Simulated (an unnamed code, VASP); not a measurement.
## Two plane-wave programs on Si3Cl

The input INCAR:

```
PREC     = Accurate       # precision mode
ENCUT    = 500            # plane-wave cutoff, eV
EDIFF    = 1E-6           # SCF threshold, eV
ISMEAR   = 0              # smearing method
SIGMA    = 0.1            # smearing width, eV
LREAL    = F              # projectors in reciprocal space
LASPH    = T              # aspherical terms in the spheres
NELM     = 120            # most SCF steps
ALGO     = Normal         # electronic algorithm
ISIF     = 2              # what is computed and relaxed
LWAVE    = F              # write WAVECAR
LCHARG   = F              # write CHGCAR
GGA      = PE             # functional
NBANDS   = 18             # bands
GGA_COMPAT= F
```

File KPOINTS:

```
regular mesh
0
Gamma
  4 4 4
```

Contents of POSCAR:

```
Si3Cl
1.0
    4.4671306691      0.0000000000      0.0000000000
    0.0000000000      4.4671306691      0.0000000000
    0.0000000000      0.0000000000      4.4671306691
Si Cl
3 1
Direct
    0.5000000000      0.0000000000      0.0000000000
    0.0000000000      0.5000000000      0.0000000000
    0.0000000000      0.0000000000      0.5000000000
    0.0000000000      0.0000000000      0.0000000000
```

Input for the unnamed code:

```yaml
crystal:
  lattice:
    - [4.4671306691, 0.0, 0.0]
    - [0.0, 4.4671306691, 0.0]
    - [0.0, 0.0, 4.4671306691]
  atoms:
    - { symbol: Si, position: [0.5, 0.0, 0.0] }
    - { symbol: Si, position: [0.0, 0.5, 0.0] }
    - { symbol: Si, position: [0.0, 0.0, 0.5] }
    - { symbol: Cl, position: [0.0, 0.0, 0.0] }
basis:
  ecutwfc: 420
kpoints:
  mp_grid: { grid: [4, 4, 4] }
hamiltonian:
  xc: pbe
scf:
  occupations: { method: gaussian, width: 0.1 }
  lower_state_search: "off"
output:
  forces: true
  stress: true
  eigenvalues: true
```

Alike in both runs: task single point; functional PBE; k mesh 4 × 4 × 4; occupations gaussian, width 0.1 eV; no spin polarisation.

|  | VASP | unnamed code |
| --- | --- | --- |
| version | VASP 6.6.1 | unnamed code |
| potentials or method | VASP PAW PBE potentials, release 64 (Si, Cl) | scalar-relativistic, plane waves, PAW |
| plane-wave cutoff (eV) | 500 | 420 |
| valence electrons in the cell | 19 | 19 |

|  | VASP | unnamed code | unnamed code less VASP |
| --- | --- | --- | --- |
| gap on the k mesh at the Fermi level (eV) | none | none | - |
| pressure (GPa) | 10.9 | 10.7 | -0.25 |

A gap of «none» marks a metal or a gap that the smearing closes.

Run times:

- unnamed code: 0.62 s of wall time on 1 thread of an Intel Xeon 6975P-C (Granite Rapids), started by `dft run input.yaml --threads 1 --pin off --max-ram 2560MiB --backend cpu --events-out ev --progress --plain --runs-dir out`.

Each run was timed once on a shared host, so it is rough. A run may also have computed things that aren't shown. The unnamed code was a development build. These times show the scale of the cost.
